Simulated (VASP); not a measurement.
A run of VASP 6.6.1 is set up as follows.

The input INCAR:

```
SYSTEM = Hf8HO16
PREC     = Accurate       ! precision mode
ENCUT    = 520            ! plane-wave cutoff, eV
EDIFF    = 1E-6           ! SCF threshold, eV
ISMEAR   = -1             ! smearing method
SIGMA    = 0.01           ! smearing width, eV
LREAL    = .False.        ! projectors in reciprocal space
LASPH    = .True.         ! aspherical terms in the spheres
NELM     = 120            ! most SCF steps
ALGO     = Normal         ! electronic algorithm
ISIF     = 2              ! what is computed and relaxed
LWAVE    = .False.        ! write WAVECAR
LCHARG   = .False.        ! write CHGCAR
GGA      = PE             ! functional
NELECT   = 176.0        
NBANDS   = 106            ! bands
GGA_COMPAT= .False.
```

KPOINTS

```
regular mesh
0
Gamma
  1 1 1
  0 0 0
```

File POSCAR:

```
Hf8HO16
1.0
    0.0000000000      5.0697034800      5.1017273300
    5.2943205200      0.0000000000      5.1017273300
    5.2943205200      5.0697034800      0.0000000000
Hf O H
8 16 1
Direct
    0.2564946833      0.0121427626      0.0172885873
    0.7427414286      0.5078063932      0.5224848367
    0.2802681225      0.4739364344      0.9878764594
    0.7740957890      0.9730779471      0.4995238665
    0.2264727624      0.0256140146      0.5026775744
    0.7294655433      0.5204405351      0.0063218681
    0.2608225621      0.4880706564      0.4743253642
    0.7481912141      1.0010643660      0.9555062574
    0.0326514276      0.3203582264      0.0449205648
    0.5293611315      0.8212847487      0.5516022861
    0.4086082760      0.4405552954      0.6761591116
    0.9083687496      0.9349675151      0.1729009976
    0.1037712543      0.3896275178      0.3454258258
    0.6072237399      0.8895938095      0.8467324981
    0.3348793283      0.6557622080      0.1079329602
    0.8443447551      0.1492934133      0.6052317396
    0.1362524595      0.8588463907      0.3977681219
    0.6429219066      0.3506245281      0.9026643453
    0.4018893911      0.0941232015      0.1419645070
    0.9003084526      0.5964742067      0.6383142757
    0.2040199758      0.1547663492      0.7142473387
    0.6958838826      0.6551644103      0.2169050050
    0.0696844682      0.7792856394      0.8470579051
    0.5815274118      0.2755756275      0.3330239063
    1.0201628451      0.7859705297      0.1754017523
```

Potentials or basis: VASP PAW PBE potentials, release 64 (Hf_pv, O, H).

Launch:

```bash
$ cat potpaw_PBE.64/Hf_pv/POTCAR potpaw_PBE.64/O/POTCAR potpaw_PBE.64/H/POTCAR > POTCAR
$ mpirun -np 1 vasp_gam > vasp.out
```

Predict the largest force.

0.148 eV/Å.

Forces on the atoms (eV/Å):
```
Hf   0.041  0.016  0.042
Hf   0.041  0.010 -0.006
Hf  -0.045  0.010 -0.006
Hf   0.000  0.021 -0.003
Hf   0.036 -0.003  0.016
Hf   0.034  0.021  0.002
Hf  -0.038  0.006 -0.023
Hf  -0.043 -0.045 -0.003
O   -0.039 -0.040 -0.007
O   -0.045 -0.041 -0.009
O    0.044 -0.035  0.003
O    0.110 -0.098  0.008
O   -0.013  0.033  0.004
O    0.011  0.035  0.026
O    0.007  0.026 -0.008
O    0.018  0.046 -0.026
O    0.020 -0.034  0.006
O    0.001 -0.042 -0.009
O   -0.037 -0.054  0.001
O   -0.013 -0.045  0.003
O   -0.041  0.031  0.011
O   -0.044  0.041 -0.010
O    0.037  0.035 -0.008
O    0.040  0.044  0.011
H   -0.085  0.062 -0.016
```

Caveat: the k points lie up to 1.06 Å⁻¹ apart; the cell carries a net charge on a neutralising background, which shifts energy and pressure.

Cost: the PBE single point behind this (25 atoms in its input) took 2 min of wall time on one MPI rank of AMD EPYC 7R43 (Zen 3). The host was shared with other jobs, which can slow a run.
